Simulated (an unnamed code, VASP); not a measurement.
# Li: VASP beside the unnamed code

```
Li
1.0
     3.11100    0.00000    0.00000
    -1.55550    2.69421    0.00000
     0.00000    0.00000    5.09300
Li
2
Direct
  0.29622 0.59243 0.21073
  0.66667 0.33333 0.75000
```

Alike in both runs: task single point; functional r2SCAN; k mesh 18 × 18 × 10; occupations gaussian, width 0.15 eV; no spin polarisation.

|  | VASP | unnamed code |
| --- | --- | --- |
| version | VASP 6.6.1 | unnamed code |
| potentials or method | VASP PAW PBE potentials, release 64 (Li_sv) | scalar-relativistic, plane waves, PAW |
| plane-wave cutoff (eV) | 520 | 500 |
| valence electrons in the cell | 6 | 6 |

VASP gave:

```
gap on the k mesh at the Fermi level (eV) : none
rms of the force components (eV/Å)        : 0.138
```

Question: What did the unnamed code give for the same quantities?

Answer: gap on the k mesh at the Fermi level (eV): none; rms of the force components (eV/Å): 0.150.

VASP's potentials were made for PBE, not for r2SCAN. Atom by atom the forces differ by 0.017 eV/Å (rms over components). A gap of «none» marks a metal or a gap that the smearing closes.

Noted on VASP's run: the cutoff is under 1.25 times that of the potentials, so the pressure is a little rough.

Run times:

- unnamed code: 31 s of wall time on 1 thread of an Arm Neoverse V1, started by `dft run input.yaml --threads 1 --pin off --max-ram 2560MiB --backend cpu --events-out ev --progress --plain --runs-dir out`.

Each time is that of a single run on a host shared with other jobs, which can slow it. A time includes anything else that the run computed. The unnamed code was a development build.
